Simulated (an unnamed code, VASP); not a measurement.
## ZnCd2Te3: VASP beside the unnamed code

```
Zn Cd Te
1.0
     5.24360    0.00000    0.00000
     0.00000    5.24360    0.00000
     0.00000    0.00000   10.87515
Zn Cd Te
1 2 3
Direct
  0.50000 0.50000 0.00000
  0.50000 0.00000 0.00000
  0.00000 0.50000 0.00000
  0.50000 0.50000 0.24484
  0.50000 0.50000 0.75516
  0.50000 0.50000 0.50000
```

Alike in both runs: functional PBE; k mesh 4 × 4 × 2; occupations gaussian, width 0.1 eV; no spin polarisation.

The unnamed code relaxed the structure, and its values are those at the end. VASP's run is a single point on that final structure, the one shown.

|  | VASP | unnamed code |
| --- | --- | --- |
| version | VASP 6.6.1 | unnamed code |
| potentials or method | VASP PAW PBE potentials, release 64 (Zn, Cd, Te) | scalar-relativistic, plane waves, PAW |
| plane-wave cutoff (eV) | 520 | 420 |
| valence electrons in the cell | 54 | 100 |

The unnamed code gave:

* gap on the k mesh at the Fermi level (eV): none
* pressure (GPa): 0.0
* rms of the force components (eV/Å): 0.005

Which values does VASP return?

gap on the k mesh at the Fermi level (eV): none; pressure (GPa): 0.0; rms of the force components (eV/Å): 0.001.

A gap of «none» marks a metal or a gap that the smearing closes. With one functional, cell and mesh, what is left measures potentials, basis and numerics. VASP's potentials hold 54 valence electrons a cell and the unnamed code's 100, so a difference there can come from the potentials and not from the codes.

Spin-orbit coupling is off throughout.

How long it took:

|  | VASP | unnamed code |
| --- | --- | --- |
| wall time | not given | 177 s |
| run on | 1 core | 1 thread |
| processor | Intel Xeon 6975P-C (Granite Rapids) | Arm Neoverse V1 |
| launch command | `mpirun -np 1 vasp_std > vasp.out` | `dft run input.yaml --threads 1 --pin off --max-ram 2560MiB --backend cpu --events-out ev --progress --plain --runs-dir out` |

Each time is that of a single run on a shared host, so it is rough. The unnamed code's time covers its whole relaxation, of 14 steps. The unnamed code was a development build. These times show the scale of the cost.
